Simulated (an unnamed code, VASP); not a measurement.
TlPd3: VASP beside the unnamed code

```
Pd Tl
1.0
     4.20185    0.00000    0.00000
     0.00000    4.20185    0.00000
     0.00000    0.00000    4.20185
Pd Tl
3 1
Direct
  0.00000 0.50000 0.50000
  0.50000 0.00000 0.50000
  0.50000 0.50000 0.00000
  0.00000 0.00000 0.00000
```

Alike in both runs: task single point; functional r2SCAN; k mesh 6 × 6 × 6; occupations tetrahedron; no spin polarisation.

|  | VASP | unnamed code |
| --- | --- | --- |
| version | VASP 6.6.1 | unnamed code |
| potentials or method | VASP PAW PBE potentials, release 64 (Pd, Tl_d) | PAW plane waves |
| plane-wave cutoff (eV) | 550 | 500 |
| valence electrons in the cell | 43 | 67 |

The unnamed code gave:

| Property | Result |
| --- | --- |
| pressure (GPa) | -12.1 |

**Question.** What did VASP give for the same quantities?

**Answer.** Pressure (GPa): -11.9.

VASP's potentials were made for PBE, not for r2SCAN. The functional is the same, so the differences come from potentials, cutoffs and numerics. VASP's potentials hold 43 valence electrons a cell and the unnamed code's 67, so a difference there can come from the potentials and not from the codes. The unnamed code's warnings: band table not solved further, product built on unsolved table, tetrahedron derivatives may miss energy slope.

Spin-orbit coupling is off throughout.
